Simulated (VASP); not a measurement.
# AlN (F-43m) in VASP: a series of runs

Runs on AlN. Level: PBE. Tasks: single point.

Everything below comes from runs of VASP 6.6.1. Logs are shortened: lines on timing, memory, paths and dates and some standing lists are left out, and cuts for length are marked.

### 1 The cell of the first run

Symmetry: F-43m, No. 216, cubic system. Conventional cell: a = 4.724 Å, b = 4.724 Å, c = 4.724 Å, α = 90.00°, β = 90.00°, γ = 90.00°. Al (site symmetry -43m) has 4 N at 2.05 Å within 2.7 Å. Within 2.7 Å of N (site symmetry -43m) lie 4 Al at 2.05 Å.

### 2 Single point, PBE

INCAR reads:

```
SYSTEM = AlN
  PREC = Accurate
  ENCUT = 600
  EDIFF = 1E-6
  ISMEAR = 0
  SIGMA = 0.1
  LREAL = .False.
  LASPH = .True.
  NELM = 120
  ALGO = Normal
  ISIF = 2
  LWAVE = .False.
  LCHARG = .True.
  GGA = PE
  LELF = .True.
  LVHAR = .True.
  NBANDS = 11
  GGA_COMPAT = .False.
```

KPOINTS reads:

```
regular mesh
0
Gamma
  6 6 6
  0 0 0
```

POSCAR reads:

```
AlN
1.0
    0.0000000000      2.3618534812      2.3618534812
    2.3618534812      0.0000000000      2.3618534812
    2.3618534812      2.3618534812      0.0000000000
Al N
1 1
Direct
    0.0000000000      0.0000000000      0.0000000000
    0.2500000000      0.2500000000      0.2500000000
```

Potentials or basis: VASP PAW PBE potentials, release 64 (Al, N).

Command:

```bash
$ cat potpaw_PBE.64/Al/POTCAR potpaw_PBE.64/N/POTCAR > POTCAR
$ mpirun -np 1 vasp_std > vasp.out
```

OUTCAR:

```text
SYSTEM = AlN
   PREC = Accurate
   ENCUT = 600
   EDIFF = 1E-6
   ISMEAR = 0
   LREAL = .False.
   LASPH = .True.
   NELM = 120
   ISIF = 2
   GGA = PE

 ion  position               nearest neighbor table
   1  0.000  0.000  0.000-   2 2.05   2 2.05   2 2.05   2 2.05
   2  0.250  0.250  0.250-   1 2.05   1 2.05   1 2.05   1 2.05

  LATTYP: Found a face centered cubic cell.
 ALAT       =     4.7237069624

  Lattice vectors:

 A1 = (   0.0000000000,   2.3618534812,   2.3618534812)
 A2 = (   2.3618534812,   0.0000000000,   2.3618534812)
 A3 = (   2.3618534812,   2.3618534812,   0.0000000000)

Analysis of symmetry for initial positions (statically):
=====================================================================
 Subroutine PRICEL returns:
 Original cell was already a primitive cell.

 Routine SETGRP: Setting up the symmetry group for a
 face centered cubic supercell.

 Subroutine GETGRP returns: Found 24 space group operations
 (whereof 24 operations were pure point group operations)
 out of a pool of 48 trial point group operations.

The static configuration has the point symmetry T_d .

Analysis of symmetry for dynamics (positions and initial velocities):
=====================================================================
 Subroutine PRICEL returns:
 Original cell was already a primitive cell.

 Routine SETGRP: Setting up the symmetry group for a
 face centered cubic supercell.

 Subroutine GETGRP returns: Found 24 space group operations
 (whereof 24 operations were pure point group operations)
 out of a pool of 48 trial point group operations.

The dynamic configuration has the point symmetry T_d .

 Subroutine INISYM returns: Found 24 space group operations
 (whereof 24 operations are pure point group operations),
 and found     1 'primitive' translations

----------------------------------------------------------------------------------------

                                     Primitive cell

  volume of cell :      26.3505

  direct lattice vectors                    reciprocal lattice vectors
     0.000000000  2.361853481  2.361853481    -0.211698145  0.211698145  0.211698145
     2.361853481  0.000000000  2.361853481     0.211698145 -0.211698145  0.211698145
     2.361853481  2.361853481  0.000000000     0.211698145  0.211698145 -0.211698145

  length of vectors
     3.340165225  3.340165225  3.340165225     0.366671942  0.366671942  0.366671942

  position of ions in fractional coordinates (direct lattice)
     0.000000000  0.000000000  0.000000000
     0.250000000  0.250000000  0.250000000

  ion indices of the primitive-cell ions
   primitive index   ion index
                 1           1
                 2           2

----------------------------------------------------------------------------------------

 KPOINTS: regular mesh

Automatic generation of k-mesh.
 Grid dimensions read from file:
 generate k-points for:    6    6    6

 Generating k-lattice:

  Cartesian coordinates                     Fractional coordinates (reciprocal lattice)
    -0.035283024  0.035283024  0.035283024     0.166666667  0.000000000  0.000000000
     0.035283024 -0.035283024  0.035283024     0.000000000  0.166666667  0.000000000
     0.035283024  0.035283024 -0.035283024     0.000000000  0.000000000  0.166666667

  Length of vectors
     0.061111990  0.061111990  0.061111990

  Shift w.r.t. Gamma in fractional coordinates (k-lattice)
     0.000000000  0.000000000  0.000000000

 Subroutine IBZKPT returns following result:
 ===========================================

 Found     16 irreducible k-points:

 Following reciprocal coordinates:
            Coordinates               Weight
  0.000000  0.000000  0.000000      1.000000
  0.166667  0.000000  0.000000      8.000000
  0.333333  0.000000  0.000000      8.000000
  0.500000  0.000000  0.000000      4.000000
  0.166667  0.166667  0.000000      6.000000
  0.333333  0.166667  0.000000     24.000000
[... 8 lines left out ...]
 -0.333333  0.333333  0.166667     24.000000
 -0.333333  0.500000  0.166667     12.000000
   k-points           NKPTS =     16   k-points in BZ     NKDIM =     16   number of bands    NBANDS=     11
   number of dos      NEDOS =    301   number of ions     NIONS =      2
   total plane-waves  NPLWV =  21952
   dimension x,y,z NGX =    28 NGY =   28 NGZ =   28
   dimension x,y,z NGXF=    56 NGYF=   56 NGZF=   56
   ions per type =               1   1
   NGX,Y,Z   is equivalent  to a cutoff of  13.94, 13.94, 13.94 a.u.
   NGXF,Y,Z  is equivalent  to a cutoff of  27.87, 27.87, 27.87 a.u.
 SYSTEM =  AlN
   PREC   = accura    normal or accurate (medium, high low for compatibility)
   ISTART =      0    job   : 0-new  1-cont  2-samecut
   ICHARG =      2    charge: 1-file 2-atom 10-const
   ISPIN  =      1    spin polarized calculation?
   LNONCOLLINEAR =      F non collinear calculations
   LSORBIT =      F    spin-orbit coupling
   LASPH  =      T    aspherical Exc in radial PAW
   ENCUT  =  600.0 eV  44.10 Ry    6.64 a.u.   6.67  6.67  6.67*2*pi/ulx,y,z
   NELM   =    120;   NELMIN=  2; NELMDL= -5     # of ELM steps
   EDIFF  = 0.1E-05   stopping-criterion for ELM
   LREAL  =      F    real-space projection
[... 7 lines left out ...]
   TEBEG  =    0.0;   TEEND  =   0.0 temperature during run
   PSTRESS=    0.0 pullay stress
   NELECT =       8.0000    total number of electrons
   NUPDOWN=      -1.0000    fix difference up-down
   EMIN   =  10.00;   EMAX   =-10.00  energy-range for DOS
   EFERMI =   0.00;   METHOD = LEGACY
   ISMEAR =     0;   SIGMA  =   0.10  broadening in eV -4-tet -1-fermi 0-gaus
   EFERMI_NEDOS =   21; number of points for ismear=-14 and -15
   IALGO  =     38    algorithm
   IMIX   =      4    mixing-type and parameters
     AMIX     =   0.40;   BMIX     =  1.00
     AMIX_MAG =   1.60;   BMIX_MAG =  1.00
  volume/ion in A,a.u.               =      13.18        88.91
  Fermi-wavevector in a.u.,A,eV,Ry     =   1.100293  2.079253 16.471836  1.210646
  Thomas-Fermi vector in A             =   2.236702
   LORBIT       =      0    0 simple, 1 ext, 2 COOP (PROOUT), +10 PAW based schemes
   GGA     = PE    functional components
   LHFCALC =     F    Hartree Fock is set to
   AEXX    =    0.0000 exact exchange contribution
   IVDW    =     0    specifies the selected vdW correction
   LEPSILON=     F    determine dielectric tensor
   LRPA    =     F    only Hartree local field effects (RPA)
 non-spin polarized calculation
 Gauss-broadening in eV      SIGMA  =   0.10
  energy-cutoff  :      600.00
  volume of cell :       26.35
 maximum number of plane-waves:       899
   NGX = 13   NGY = 13   NGZ = 13

 number of electron       7.9999999 magnetization

 Free energy of the ion-electron system (eV)
  ---------------------------------------------------
  ext. energy  EPLUGINS =         0.00000000
  ---------------------------------------------------
  free energy    TOTEN  =       -14.34441895 eV

  energy without entropy =      -14.34441895  energy(sigma->0) =      -14.34441895

 E-fermi :   4.4378     XC(G=0):  -9.9494

 val. band max:        3.9567920984   @ k =   0.0000   0.0000   0.0000
 cond. band min:       6.2312912936   @ k =   0.0000   0.0000   0.0000
 fundamental gap:      2.2744991951
 Fermi energy:         4.4378327832

 k-point     1 :       0.0000    0.0000    0.0000
  band No.  band energies     occupation
      1      -9.7908      2.00000
      2       3.9568      2.00000
      3       3.9568      2.00000
      4       3.9568      2.00000
      5       6.2313      0.00000
      6      14.3599      0.00000
      7      14.3599      0.00000
      8      14.3599      0.00000
      9      19.8495      0.00000
     10      19.8495      0.00000
     11      20.8633      0.00000

 k-point     2 :       0.1667    0.0000    0.0000
  band No.  band energies     occupation
      1      -9.4979      2.00000
      2       2.1847      2.00000
      3       3.8338      2.00000
      4       3.8338      2.00000
      5       7.7308      0.00000
      6      13.4973      0.00000
      7      14.5451      0.00000
      8      14.5451      0.00000
      9      18.2676      0.00000
     10      18.2676      0.00000
     11      19.5415      0.00000

 k-point     3 :       0.3333    0.0000    0.0000
  band No.  band energies     occupation
      1      -8.8002      2.00000
      2      -0.0123      2.00000
      3       3.6123      2.00000
      4       3.6123      2.00000
      5       9.0284      0.00000
      6      12.5481      0.00000
      7      14.0698      0.00000
      8      14.0698      0.00000
      9      18.8621      0.00000
     10      19.2437      0.00000
     11      19.2437      0.00000

 k-point     4 :       0.5000    0.0000    0.0000
  band No.  band energies     occupation
      1      -8.3639      2.00000
      2      -0.9954      2.00000
      3       3.5117      2.00000
      4       3.5117      2.00000
      5       9.3115      0.00000
      6      12.2864      0.00000
      7      13.6696      0.00000
      8      13.6696      0.00000
      9      19.1753      0.00000
     10      21.0900      0.00000
     11      21.0900      0.00000
[... 127 lines left out ...]
 k-point    14 :       0.5000    0.3333    0.1667
  band No.  band energies     occupation
      1      -8.3173      2.00000
      2       0.1475      2.00000
      3       1.9844      2.00000
      4       2.9092      2.00000
      5       9.6012      0.00000
      6      12.0663      0.00000
      7      13.1142      0.00000
      8      15.3709      0.00000
      9      17.2376      0.00000
     10      21.1212      0.00000
     11      23.5989      0.00000

 k-point    15 :      -0.3333    0.3333    0.1667
  band No.  band energies     occupation
      1      -8.0200      2.00000
      2      -0.0387      2.00000
      3       1.4510      2.00000
      4       2.5691      2.00000
      5       9.8288      0.00000
      6      11.9149      0.00000
      7      13.7471      0.00000
      8      15.0393      0.00000
      9      17.9072      0.00000
     10      20.2221      0.00000
     11      24.1368      0.00000

 k-point    16 :      -0.3333    0.5000    0.1667
  band No.  band energies     occupation
      1      -7.8992      2.00000
      2       0.1363      2.00000
      3       1.6377      2.00000
      4       1.8933      2.00000
      5       8.7434      0.00000
      6      12.3901      0.00000
      7      14.5780      0.00000
      8      14.6377      0.00000
      9      17.6418      0.00000
     10      21.6491      0.00000
     11      24.0838      0.00000

------------------------ aborting loop because EDIFF is reached ----------------------------------------

  FORCE on cell =-STRESS in cart. coord.  units (eV):
  Direction    XX          YY          ZZ          XY          YZ          ZX
  --------------------------------------------------------------------------------------
  -------------------------------------------------------------------------------------
  Total       -4.4418972     -4.4418972     -4.4418972      0.0000000     -0.0000000      0.0000000
  in kB     -270.0786372   -270.0786372   -270.0786372      0.0000000     -0.0000000      0.0000000
  external PRESSURE =    -270.0786372 kB  Pullay stress =       0.0000000 kB

 VOLUME and BASIS-vectors are now :
 -----------------------------------------------------------------------------
  energy-cutoff  :      600.00
  volume of cell :       26.35
      direct lattice vectors                 reciprocal lattice vectors
     0.000000000  2.361853481  2.361853481    -0.211698145  0.211698145  0.211698145
     2.361853481  0.000000000  2.361853481     0.211698145 -0.211698145  0.211698145
     2.361853481  2.361853481  0.000000000     0.211698145  0.211698145 -0.211698145

 POSITION                                       TOTAL-FORCE (eV/Angst)
 -----------------------------------------------------------------------------------
      0.00000      0.00000      0.00000        -0.000000      0.000000      0.000000
      1.18093      1.18093      1.18093         0.000000     -0.000000     -0.000000
 -----------------------------------------------------------------------------------
    total drift:                                0.000000      0.000000      0.000000

  FREE ENERGIE OF THE ION-ELECTRON SYSTEM (eV)
  ---------------------------------------------------
  free  energy   TOTEN  =       -14.3444189523 eV

  energy  without entropy=      -14.3444189523  energy(sigma->0) =      -14.34441895
```

Run time: 6.4 s. Hardware: 1 thread of AMD EPYC 9R14 (Zen 4), shared host; peak memory 0.11 GiB.

Results:

```
Free energy            : -14.3444 eV
Pressure               : -27.0 GPa
Band gap on the k mesh : 2.27 eV, direct
```

Expect the measured gap to be larger: semilocal functionals such as PBE lack the derivative discontinuity.

### 3 Single point, PBE

This run uses another cell than the first one, of 10.69 Å³/atom, 0.812 times its volume.

INCAR reads:

```
SYSTEM = AlN
PREC = Accurate
ENCUT = 600
EDIFF = 1E-6
ISMEAR = 0
SIGMA = 0.1
LREAL = .False.
LASPH = .True.
NELM = 120
ALGO = Normal
ISIF = 2
LWAVE = .False.
LCHARG = .True.
GGA = PE
LELF = .True.
LVHAR = .True.
NBANDS = 11
GGA_COMPAT = .False.
```

KPOINTS reads:

```
Automatic mesh
0
Gamma
  8 8 8
  0 0 0
```

POSCAR reads:

```
AlN
1.0
    0.0000000000      2.2031887311      2.2031887311
    2.2031887311      0.0000000000      2.2031887311
    2.2031887311      2.2031887311      0.0000000000
Al N
1 1
Direct
    0.0000000000      0.0000000000      0.0000000000
    0.2500000000      0.2500000000      0.2500000000
```

Potentials or basis: VASP PAW PBE potentials, release 64 (Al, N).

Command:

```bash
$ cat potpaw_PBE.64/Al/POTCAR potpaw_PBE.64/N/POTCAR > POTCAR
$ mpirun -np 1 vasp_std > vasp.out
```

OUTCAR:

```text
SYSTEM = AlN
   PREC = Accurate
   ENCUT = 600
   EDIFF = 1E-6
   ISMEAR = 0
   LREAL = .False.
   LASPH = .True.
   NELM = 120
   ISIF = 2
   GGA = PE

 ion  position               nearest neighbor table
   1  0.000  0.000  0.000-   2 1.91   2 1.91   2 1.91   2 1.91
   2  0.250  0.250  0.250-   1 1.91   1 1.91   1 1.91   1 1.91

  LATTYP: Found a face centered cubic cell.
 ALAT       =     4.4063774622

  Lattice vectors:

 A1 = (   0.0000000000,   2.2031887311,   2.2031887311)
 A2 = (   2.2031887311,   0.0000000000,   2.2031887311)
 A3 = (   2.2031887311,   2.2031887311,   0.0000000000)

Analysis of symmetry for initial positions (statically):
=====================================================================
 Subroutine PRICEL returns:
 Original cell was already a primitive cell.

 Routine SETGRP: Setting up the symmetry group for a
 face centered cubic supercell.

 Subroutine GETGRP returns: Found 24 space group operations
 (whereof 24 operations were pure point group operations)
 out of a pool of 48 trial point group operations.

The static configuration has the point symmetry T_d .

Analysis of symmetry for dynamics (positions and initial velocities):
[... 167 lines left out ...]
 k-point     1 :       0.0000    0.0000    0.0000
  band No.  band energies     occupation
      1      -9.1060      2.00000
      2       5.7250      2.00000
      3       5.7250      2.00000
      4       5.7250      2.00000
      5       9.6904      0.00000
      6      18.0272      0.00000
      7      18.0272      0.00000
      8      18.0272      0.00000
      9      23.2039      0.00000
     10      23.2039      0.00000
     11      24.5553      0.00000
[... 309 lines left out ...]
 k-point    24 :      -0.3750    0.2500    0.1250
  band No.  band energies     occupation
      1      -6.8268      2.00000
      2       0.6779      2.00000
      3       3.5334      2.00000
      4       4.6251      2.00000
      5      12.7418      0.00000
      6      14.7451      0.00000
      7      17.6344      0.00000
      8      18.1824      0.00000
      9      22.5663      0.00000
     10      24.2041      0.00000
     11      27.3950      0.00000

 [... further k-points ...]
[... 5 lines left out ...]
  --------------------------------------------------------------------------------------
  -------------------------------------------------------------------------------------
  Total       -0.1104798     -0.1104798     -0.1104798      0.0000000      0.0000000      0.0000000
  in kB       -8.2757657     -8.2757657     -8.2757657      0.0000000      0.0000000      0.0000000
  external PRESSURE =      -8.2757657 kB  Pullay stress =       0.0000000 kB

 VOLUME and BASIS-vectors are now :
 -----------------------------------------------------------------------------
  energy-cutoff  :      600.00
  volume of cell :       21.39
      direct lattice vectors                 reciprocal lattice vectors
     0.000000000  2.203188731  2.203188731    -0.226943790  0.226943790  0.226943790
     2.203188731  0.000000000  2.203188731     0.226943790 -0.226943790  0.226943790
     2.203188731  2.203188731  0.000000000     0.226943790  0.226943790 -0.226943790

 POSITION                                       TOTAL-FORCE (eV/Angst)
 -----------------------------------------------------------------------------------
      0.00000      0.00000      0.00000        -0.000000      0.000000     -0.000000
      1.10159      1.10159      1.10159         0.000000     -0.000000      0.000000
 -----------------------------------------------------------------------------------
    total drift:                                0.000000      0.000000      0.000000

  FREE ENERGIE OF THE ION-ELECTRON SYSTEM (eV)
  ---------------------------------------------------
  free  energy   TOTEN  =       -14.8487158597 eV

  energy  without entropy=      -14.8487158597  energy(sigma->0) =      -14.84871586
```

stdout:

```text
POSCAR found type information on POSCAR AlN
 POSCAR found :  2 types and       2 ions
 scaLAPACK will be used
 LDA part: xc-table for (Slater+PW92), standard interpolation
 POSCAR, INCAR and KPOINTS ok, starting setup
 FFT: planning ... GRIDC
 FFT: planning ... GRID_SOFT
 FFT: planning ... GRID
 WAVECAR not read
 entering main loop
```

Wall time 8.5 s (1 thread of AMD EPYC 9R14 (Zen 4), shared host); peak memory 0.11 GiB.

Results:

| Property | Result |
| --- | --- |
| Free energy | -14.8487 eV |
| Pressure | -0.8 GPa |
| Band gap on the k mesh | 3.30 eV, indirect (least direct gap 3.97 eV) |

A k mesh can miss the band edges. A hybrid or GW would open this gap; PBE tends to underestimate it.
